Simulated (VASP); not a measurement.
# Mg16O17 (a cell with a defect) in VASP: notebook

The runs below take Mg16O17 (a cell with a defect) through single point, with PBE, LDA.

All numbers are computed with VASP 6.6.1; they aren't measurements. Logs are shortened: lines on timing, memory, paths and dates and some standing lists are left out, and cuts for length are marked.

**1. The cell of the first run**

The cell holds a defect, 33 atoms: a = 7.369 Å, b = 7.369 Å, c = 7.369 Å, α = 109.47°, β = 109.47°, γ = 109.47°.

**2. Single point, PBE**

Input file INCAR:

```
SYSTEM = Mg16O17
ALGO     = Normal         ! electronic algorithm
EDIFF    = 1E-6           ! SCF threshold, eV
ENCUT    = 520            ! plane-wave cutoff, eV
GGA      = PE             ! functional
GGA_COMPAT= .False.      
ISIF     = 2              ! what is computed and relaxed
ISMEAR   = -1             ! smearing method
LASPH    = .True.         ! aspherical terms in the spheres
LCHARG   = .False.        ! write CHGCAR
LREAL    = Auto         
LWAVE    = .False.        ! write WAVECAR
NBANDS   = 89             ! bands
NELM     = 120            ! most SCF steps
PREC     = Accurate       ! precision mode
SIGMA    = 0.01           ! smearing width, eV
```

Input file KPOINTS:

```
Automatic mesh
0
Gamma
  1 1 1
  0.25 0.25 0.25
```

Input file POSCAR:

```
Mg16O17
1.0
   -4.2543812300      4.2543812300      4.2543812300
    4.2543812300     -4.2543812300      4.2543812300
    4.2543812300      4.2543812300     -4.2543812300
Mg O
16 17
Direct
   -0.0038735363     -0.0000477155      0.0028592877
   -0.0045951453      0.2495917603      0.7525082561
   -0.0038839961      0.4999437956      0.5028539720
   -0.0031534551      0.7503140474      0.2532297746
    0.2457687601     -0.0007677967      0.7525081385
    0.2312583069      0.2350820121      0.5041759034
    0.2312493749      0.4999470863      0.2366674366
    0.2457555972      0.7503067608      0.0028575248
    0.4961187975     -0.0000588805      0.5028552648
    0.4961222058      0.2350757833      0.2366703747
    0.4961240862      0.4999506121      0.0029102940
    0.4961187975      0.7648289667      0.7690506147
    0.7464892844      0.0006730709      0.2532301272
    0.7464805875      0.2495803602      0.0028547042
    0.7609958593      0.4999436781      0.7690557858
    0.7609943315      0.7648195646      0.5015577788
   -0.0038829383     -0.0000573526      0.5028492710
   -0.0012705725      0.2512466425      0.2541590519
   -0.0038664847      0.4999469688      0.0028569372
   -0.0064842567      0.7486570497      0.7515551210
    0.2474216444      0.0025547781      0.2541596396
    0.2367414779      0.2405684739     -0.0129517072
    0.2367037521      0.4999497894      0.7592556533
    0.2474237599      0.7486362476      0.5028543246
    0.4961224408     -0.0000394887      0.0028565846
    0.4961270243      0.2405273399      0.7592564759
    0.4961093954      0.4999373317      0.4056374844
    0.4961171522      0.7593484987      0.2464397155
    0.7448287609     -0.0026591411      0.7515535931
    0.7448087815      0.2512477002      0.5028540895
    0.7555252635      0.4999412100      0.2464410083
    0.7555190347      0.7593437977      0.0186680496
    0.4961361913      0.4999623647      0.6000910266
```

Potentials or basis: VASP PAW PBE potentials, release 64 (Mg, O).

Started as:

```sh
$ cat potpaw_PBE.64/Mg/POTCAR potpaw_PBE.64/O/POTCAR > POTCAR
$ mpirun -np 1 vasp_std > vasp.out
```

OUTCAR:

```text
SYSTEM = Mg16O17
   EDIFF = 1E-6
   ENCUT = 520
   GGA = PE
   ISIF = 2
   ISMEAR = -1
   LASPH = .True.
   LREAL = Auto
   NELM = 120
   PREC = Accurate

 ion  position               nearest neighbor table
   1  0.996  1.000  0.003-  32 2.12  22 2.12  20 2.13  18 2.13  29 2.13  21 2.13  14 3.00   8 3.00
                             2 3.01   5 3.01  13 3.01   4 3.01   7 3.01  10 3.01  12 3.01  15 3.01
   2  0.995  0.250  0.753-  22 2.06  23 2.06  19 2.13  17 2.13  29 2.14  30 2.14   7 2.91   6 2.91
                            15 2.92  16 2.92  14 3.00  13 3.00   9 3.00   1 3.01   3 3.01   8 3.01
   3  0.996  0.500  0.503-  23 2.12  31 2.12  24 2.13  30 2.13  18 2.13  20 2.13  13 3.00   5 3.00
                             4 3.01  14 3.01   8 3.01   2 3.01  10 3.01  16 3.01  12 3.01   6 3.01
   4  0.997  0.750  0.253-  31 2.06  32 2.06  17 2.13  19 2.13  24 2.14  21 2.14  15 2.91  16 2.91
                             6 2.92   7 2.92   9 3.00   5 3.00   8 3.00   3 3.01   1 3.01  13 3.01
   5  0.246  0.999  0.753-  22 2.06  26 2.06  25 2.13  17 2.13  20 2.14  24 2.14  10 2.91   6 2.91
                            12 2.92  16 2.92   8 3.00   4 3.00   3 3.00   1 3.01   9 3.01  14 3.01
   6  0.231  0.235  0.504-  33 1.93  17 2.00  21 2.13  18 2.13  23 2.19  26 2.19  27 2.74   5 2.91
                             2 2.91   4 2.92  13 2.92  11 3.00   9 3.01   3 3.01   1 3.02  15 3.19
   7  0.231  0.500  0.237-  27 1.93  19 2.00  24 2.13  18 2.13  22 2.19  28 2.19  33 2.74   2 2.91
                             8 2.91  14 2.92   4 2.92  11 3.00   9 3.01   1 3.01   3 3.02  10 3.19
   8  0.246  0.750  0.003-  28 2.06  23 2.06  19 2.13  25 2.13  21 2.14  20 2.14   7 2.91  12 2.91
                            15 2.92  10 2.92   1 3.00   5 3.00   4 3.00   9 3.01   3 3.01   2 3.01
   9  0.496  1.000  0.503-  26 2.12  28 2.12  30 2.13  24 2.13  21 2.13  29 2.13   4 3.00   2 3.00
[... 10 lines left out ...]
                            12 2.92   7 2.92   2 3.00   1 3.00  13 3.00   3 3.01   9 3.01   5 3.01
  15  0.761  0.500  0.769-  33 1.93  19 2.00  30 2.13  20 2.13  26 2.19  32 2.19  27 2.74  14 2.91
                             4 2.91   8 2.92   2 2.92  11 3.00   9 3.01   1 3.01   3 3.02   6 3.19
  16  0.761  0.765  0.502-  27 1.93  17 2.00  20 2.13  29 2.13  28 2.19  31 2.19  33 2.74   4 2.91
                            13 2.91   2 2.92   5 2.92  11 3.00   9 3.01   3 3.01   1 3.02  10 3.19
  17  0.996  1.000  0.503-   6 2.00  16 2.00  13 2.13   4 2.13   2 2.13   5 2.13
  18  0.999  0.251  0.254-   6 2.13   7 2.13   1 2.13   3 2.13  13 2.14  14 2.14
  19  0.996  0.500  0.003-   7 2.00  15 2.00   2 2.13   8 2.13  14 2.13   4 2.13
  20  0.994  0.749  0.752-  16 2.13  15 2.13   1 2.13   3 2.13   5 2.14   8 2.14
  21  0.247  0.003  0.254-   6 2.13  10 2.13   1 2.13   9 2.13   8 2.14   4 2.14
  22  0.237  0.241  0.987-   2 2.06   5 2.06   1 2.12  11 2.14   7 2.19  10 2.19
  23  0.237  0.500  0.759-   8 2.06   2 2.06   3 2.12  11 2.14  12 2.19   6 2.19
  24  0.247  0.749  0.503-  12 2.13   7 2.13   9 2.13   3 2.13   4 2.14   5 2.14
  25  0.496  1.000  0.003-  10 2.00  12 2.00   5 2.13  14 2.13   8 2.13  13 2.13
  26  0.496  0.241  0.759-  14 2.06   5 2.06   9 2.12  11 2.14  15 2.19   6 2.19
  27  0.496  0.500  0.406-  33 1.43   7 1.93  10 1.93  16 1.93   6 2.74  12 2.74  15 2.74
  28  0.496  0.759  0.246-   8 2.06  13 2.06   9 2.12  11 2.14   7 2.19  16 2.19
  29  0.745  0.997  0.752-  16 2.13  12 2.13   1 2.13   9 2.13   2 2.14  14 2.14
  30  0.745  0.251  0.503-  10 2.13  15 2.13   9 2.13   3 2.13  13 2.14   2 2.14
  31  0.756  0.500  0.246-  14 2.06   4 2.06   3 2.12  11 2.14  10 2.19  16 2.19
  32  0.756  0.759  0.019-   4 2.06  13 2.06   1 2.12  11 2.14  15 2.19  12 2.19
  33  0.496  0.500  0.600-  27 1.43  15 1.93  12 1.93   6 1.93  16 2.74  10 2.74   7 2.74

  LATTYP: Found a body centered cubic cell.
 ALAT       =     8.5087624600

  Lattice vectors:

 A1 = (  -4.2543812300,   4.2543812300,   4.2543812300)
 A2 = (   4.2543812300,  -4.2543812300,   4.2543812300)
 A3 = (   4.2543812300,   4.2543812300,  -4.2543812300)

Analysis of symmetry for initial positions (statically):
=====================================================================
 Subroutine PRICEL returns:
 Original cell was already a primitive cell.

 Routine SETGRP: Setting up the symmetry group for a
 body centered cubic supercell.

 Subroutine GETGRP returns: Found  2 space group operations
 (whereof  1 operations were pure point group operations)
 out of a pool of 48 trial point group operations.

The static configuration has the point symmetry C_1 .
 The point group associated with its full space group is C_1h.

Analysis of symmetry for dynamics (positions and initial velocities):
=====================================================================
 Subroutine PRICEL returns:
 Original cell was already a primitive cell.

 Routine SETGRP: Setting up the symmetry group for a
 body centered cubic supercell.

 Subroutine GETGRP returns: Found  2 space group operations
 (whereof  1 operations were pure point group operations)
 out of a pool of 48 trial point group operations.

The dynamic configuration has the point symmetry C_1 .
 The point group associated with its full space group is C_1h.
[... 91 lines left out ...]

 KPOINTS: Automatic mesh

Automatic generation of k-mesh.
 Grid dimensions read from file:
 generate k-points for:    1    1    1

 Generating k-lattice:

  Cartesian coordinates                     Fractional coordinates (reciprocal lattice)
     0.000000000  0.117525904  0.117525904     1.000000000  0.000000000  0.000000000
     0.117525904  0.000000000  0.117525904     0.000000000  1.000000000  0.000000000
     0.117525904  0.117525904  0.000000000     0.000000000  0.000000000  1.000000000

  Length of vectors
     0.166206727  0.166206727  0.166206727

  Shift w.r.t. Gamma in fractional coordinates (k-lattice)
     0.250000000  0.250000000  0.250000000

 Subroutine IBZKPT returns following result:
 ===========================================

 Found      1 irreducible k-points:

 Following reciprocal coordinates:
            Coordinates               Weight
  0.250000  0.250000  0.250000      2.000000
   k-points           NKPTS =      1   k-points in BZ     NKDIM =      1   number of bands    NBANDS=     89
   number of dos      NEDOS =    301   number of ions     NIONS =     33
   total plane-waves  NPLWV = 175616
   dimension x,y,z NGX =    56 NGY =   56 NGZ =   56
   dimension x,y,z NGXF=   112 NGYF=  112 NGZF=  112
   ions per type =              16  17
   NGX,Y,Z   is equivalent  to a cutoff of  12.63, 12.63, 12.63 a.u.
   NGXF,Y,Z  is equivalent  to a cutoff of  25.27, 25.27, 25.27 a.u.
 SYSTEM =  Mg16O17
   PREC   = accura    normal or accurate (medium, high low for compatibility)
   ISTART =      0    job   : 0-new  1-cont  2-samecut
   ICHARG =      2    charge: 1-file 2-atom 10-const
   ISPIN  =      1    spin polarized calculation?
   LNONCOLLINEAR =      F non collinear calculations
   LSORBIT =      F    spin-orbit coupling
   LASPH  =      T    aspherical Exc in radial PAW
   ENCUT  =  520.0 eV  38.22 Ry    6.18 a.u.  13.70 13.70 13.70*2*pi/ulx,y,z
   NELM   =    120;   NELMIN=  2; NELMDL= -5     # of ELM steps
   EDIFF  = 0.1E-05   stopping-criterion for ELM
   LREAL  =      T    real-space projection
   EDIFFG = 0.1E-04   stopping-criterion for IOM
   NSW    =      0    number of steps for IOM
   IBRION =     -1    ionic relax: 0-MD 1-quasi-New 2-CG
   NFREE  =      0    steps in history (QN), initial steepest desc. (CG)
   ISIF   =      2    stress and relaxation
   ISYM   =      2    0-nonsym 1-usesym 2-fastsym
   POTIM  = 0.5000    time-step for ionic-motion
   TEBEG  =    0.0;   TEEND  =   0.0 temperature during run
   PSTRESS=    0.0 pullay stress
   NELECT =     134.0000    total number of electrons
   NUPDOWN=      -1.0000    fix difference up-down
   EMIN   =  10.00;   EMAX   =-10.00  energy-range for DOS
   EFERMI =   0.00;   METHOD = LEGACY
   ISMEAR =    -1;   SIGMA  =   0.01  broadening in eV -4-tet -1-fermi 0-gaus
   EFERMI_NEDOS =   21; number of points for ismear=-14 and -15
   IALGO  =     38    algorithm
   IMIX   =      4    mixing-type and parameters
     AMIX     =   0.40;   BMIX     =  1.00
     AMIX_MAG =   1.60;   BMIX_MAG =  1.00
  volume/ion in A,a.u.               =       9.33        62.99
  Fermi-wavevector in a.u.,A,eV,Ry     =   1.240471  2.344151 20.936222  1.538769
  Thomas-Fermi vector in A             =   2.374910
   LORBIT       =      0    0 simple, 1 ext, 2 COOP (PROOUT), +10 PAW based schemes
   GGA     = PE    functional components
   LHFCALC =     F    Hartree Fock is set to
   AEXX    =    0.0000 exact exchange contribution
   IVDW    =     0    specifies the selected vdW correction
   LEPSILON=     F    determine dielectric tensor
   LRPA    =     F    only Hartree local field effects (RPA)
 non-spin polarized calculation
  energy-cutoff  :      520.00
  volume of cell :      308.01
 maximum number of plane-waves:      8280
 NGX is ok and might be reduce to    54

 number of electron     133.9999991 magnetization

 Free energy of the ion-electron system (eV)
  ---------------------------------------------------
  ext. energy  EPLUGINS =         0.00000000
  ---------------------------------------------------
  free energy    TOTEN  =      -192.97658870 eV

  energy without entropy =     -192.97658870  energy(sigma->0) =     -192.97658870

 E-fermi :   3.7386     XC(G=0): -11.0539

 val. band max:        3.3872400156   @ k =   0.2500   0.2500   0.2500
 cond. band min:       8.7892749975   @ k =   0.2500   0.2500   0.2500
 fundamental gap:      5.4020349820
 Fermi energy:         3.7386040124

 k-point     1 :       0.2500    0.2500    0.2500
  band No.  band energies     occupation
      1     -18.1056      2.00000
      2     -13.5650      2.00000
      3     -13.5649      2.00000
      4     -13.5526      2.00000
      5     -13.1018      2.00000
      6     -12.8872      2.00000
[... 71 lines left out ...]
     78      12.6234      0.00000
     79      12.7400      0.00000
 [bands above 79 left out]

------------------------ aborting loop because EDIFF is reached ----------------------------------------

  FORCE on cell =-STRESS in cart. coord.  units (eV):
  Direction    XX          YY          ZZ          XY          YZ          ZX
  --------------------------------------------------------------------------------------
  -------------------------------------------------------------------------------------
  Total       12.4894667     12.4894667     12.4915712      3.1108939     -3.1133613     -3.1133705
  in kB       64.9658720     64.9658720     64.9768193     16.1817909    -16.1946254    -16.1946731
  external PRESSURE =      64.9695211 kB  Pullay stress =       0.0000000 kB

 VOLUME and BASIS-vectors are now :
 -----------------------------------------------------------------------------
  energy-cutoff  :      520.00
  volume of cell :      308.01
      direct lattice vectors                 reciprocal lattice vectors
    -4.254381230  4.254381230  4.254381230     0.000000000  0.117525904  0.117525904
     4.254381230 -4.254381230  4.254381230     0.117525904  0.000000000  0.117525904
     4.254381230  4.254381230 -4.254381230     0.117525904  0.117525904  0.000000000

 POSITION                                       TOTAL-FORCE (eV/Angst)
 -----------------------------------------------------------------------------------
      0.02844     -0.00411      8.47992        -0.000152     -0.000152      0.000010
      0.02848      6.37443      2.09523        -0.000934      0.000523      0.003601
      0.02843      4.25024      4.22548        -0.000313     -0.000032      0.000879
      0.02849      2.12618      6.35575        -0.000845     -0.003435     -0.000106
      6.40698     -0.00406      2.09525         0.000523     -0.000934      0.003601
      2.16122      2.12869     -0.16097         0.007780      0.007780      0.003436
[... 25 lines left out ...]
      0.09569      0.06315      6.36538         0.000484      0.000484      0.003962
      2.56929      2.53674      1.68477         0.148123      0.148123     -0.149913
 -----------------------------------------------------------------------------------
    total drift:                                0.031113     -0.042863      0.017209

  FREE ENERGIE OF THE ION-ELECTRON SYSTEM (eV)
  ---------------------------------------------------
  free  energy   TOTEN  =      -192.9765886980 eV

  energy  without entropy=     -192.9765886980  energy(sigma->0) =     -192.97658870
```

Wall time 2.1 min (1 thread of Intel Xeon 8481C, shared host); peak memory 0.4 GiB.

Results:

* Free energy: -192.9766 eV
* Pressure: 6.5 GPa
* Largest force: 0.258 eV/Å
* Band gap on the k mesh: 5.40 eV

Forces on the atoms (eV/Å):
```
Mg   0.000  0.000  0.000
Mg  -0.001  0.001  0.004
Mg   0.000  0.000  0.001
Mg  -0.001 -0.003  0.000
Mg   0.001 -0.001  0.004
Mg   0.008  0.008  0.003
Mg  -0.008  0.003  0.008
Mg  -0.003  0.001  0.001
Mg   0.000  0.000  0.001
Mg   0.003 -0.008  0.008
Mg  -0.002 -0.002  0.003
Mg  -0.004  0.009 -0.008
Mg  -0.003 -0.001  0.000
Mg   0.001 -0.003  0.001
Mg   0.009 -0.004 -0.008
Mg  -0.008 -0.008 -0.004
O    0.001  0.001 -0.001
O    0.001 -0.003 -0.004
O    0.001  0.000 -0.001
O    0.000  0.004  0.002
O   -0.003  0.001 -0.004
O   -0.001 -0.001 -0.008
O    0.000 -0.003  0.002
O    0.005 -0.004 -0.001
O    0.000  0.001 -0.001
O   -0.003  0.000  0.002
O   -0.149 -0.149  0.148
O    0.006  0.002 -0.002
O    0.004  0.000  0.002
O   -0.004  0.005 -0.001
O    0.002  0.006 -0.002
O    0.000  0.000  0.004
O    0.148  0.148 -0.150
```

Stress tensor (GPa, compression positive):
```
 6.50  1.62 -1.62
 1.62  6.50 -1.62
-1.62 -1.62  6.50
```

Caveat: the k points lie up to 1.04 Å⁻¹ apart.

**3. Single point, LDA**

Input file INCAR:

```
SYSTEM = Mg16O17
ALGO = Normal ; EDIFF = 1E-6
ENCUT = 520 ; GGA = CA
GGA_COMPAT = .False. ; ISIF = 2
ISMEAR = -1 ; LASPH = .True.
LCHARG = .False. ; LREAL = Auto
LWAVE = .False. ; NBANDS = 89
NELM = 120 ; PREC = Accurate
SIGMA = 0.01
```

KPOINTS is that of step 2.

Input file POSCAR:

```
Mg16O17
1.0
   -4.2543812300      4.2543812300      4.2543812300
    4.2543812300     -4.2543812300      4.2543812300
    4.2543812300      4.2543812300     -4.2543812300
Mg O
16 17
Direct
   -0.0092624300      0.0145647400      0.0150698900
   -0.0080275200      0.2496963100      0.7502059800
   -0.0066595500      0.4848054000      0.4852911700
   -0.0079503400      0.7496686200      0.2501886600
    0.2582054000      0.0145435500      0.7502123500
    0.2417829600      0.2490006000      0.4999741300
    0.2417280200      0.4993504400      0.2494302900
    0.2582351400      0.7497000400      0.0151246500
    0.4919971600     -0.0000626100      0.4997385000
    0.4920511300      0.2496597700      0.2502001300
    0.4920345300      0.4992631300      0.0004741000
    0.4920616100      0.7496714800      0.7501971800
    0.7425278700      0.0001205200      0.2509723300
    0.7424198600      0.2503699000      0.0006312300
    0.7258910700      0.4850258400      0.7502033500
    0.7258577200      0.7496774200      0.4852806300
   -0.0079563800     -0.0016311700      0.5014917600
   -0.0080256700      0.2496238000      0.2501372600
   -0.0078826000      0.5010438700     -0.0011043200
    0.0893480400      0.7496031400      0.7502143100
    0.2407563100     -0.0016503600      0.2475770500
    0.2407440400      0.2470677000     -0.0010986200
    0.2483889700      0.4902998800      0.7502004100
    0.2483852700      0.7496693100      0.4907232000
    0.5078478800      0.0091512900      0.0096618800
    0.4919586300      0.2498310800      0.7501969400
    0.4762380400      0.4902887500      0.4908602200
    0.4920537900      0.7496819500      0.2502430200
    0.7355583000      0.0090826300      0.7501934100
    0.7434236400      0.2523518100      0.5015112500
    0.7433495900      0.5009789300      0.2528012900
    0.7356108600      0.7496650800      0.0095555200
    0.8949761200      0.7497940400      0.7501876800
```

Potentials or basis: VASP PAW LDA potentials, release 64 (Mg, O).

Started as:

```sh
$ cat potpaw_LDA.64/Mg/POTCAR potpaw_LDA.64/O/POTCAR > POTCAR
$ mpirun -np 1 vasp_std > vasp.out
```

It took 1.7 min on 1 thread of AMD EPYC (Zen 4), shared host; peak memory 0.29 GiB.

It converged, with:

| Item | Value |
| --- | --- |
| Free energy | -218.1526 eV |
| Pressure | -5.2 GPa |
| Largest force | 0.056 eV/Å |
| Band gap on the k mesh | 5.25 eV |

Forces on the atoms (eV/Å):
```
Mg  -0.034 -0.027 -0.028
Mg  -0.001  0.001  0.004
Mg   0.032  0.032  0.030
Mg  -0.001  0.001  0.001
Mg  -0.030  0.030 -0.032
Mg   0.031 -0.006  0.032
Mg   0.033  0.035 -0.005
Mg  -0.032 -0.032  0.031
Mg   0.009  0.033 -0.028
Mg   0.000  0.001  0.000
Mg   0.004 -0.032  0.031
Mg   0.003 -0.003 -0.002
Mg  -0.033 -0.035 -0.004
Mg  -0.032 -0.007 -0.027
Mg   0.022 -0.023  0.023
Mg   0.029  0.038 -0.029
O    0.003 -0.010  0.008
O    0.003  0.002  0.002
O    0.003  0.008 -0.017
O    0.034 -0.035 -0.026
O    0.013  0.008 -0.003
O    0.012 -0.002  0.007
O   -0.021  0.021  0.000
O   -0.019  0.001  0.020
O   -0.002  0.019  0.019
O   -0.008  0.008 -0.003
O   -0.009 -0.020 -0.013
O   -0.002 -0.003  0.001
O    0.016 -0.016  0.010
O   -0.008 -0.003 -0.017
O   -0.009 -0.010 -0.002
O    0.018  0.008 -0.013
O   -0.024  0.022  0.029
```

Stress tensor (GPa, compression positive):
```
-5.23 -1.56 -1.56
-1.56 -5.23  1.56
-1.56  1.56 -5.24
```

Levels at points of the mesh, in eV from the valence-band top:
```tsv
k point	band 65	band 66	band 67	band 68	band 69	band 70
(0.25, 0.25, 0.25)	-0.52	0.00	0.00	5.25	6.50	6.50
```

Caveat: the k points lie up to 1.04 Å⁻¹ apart.
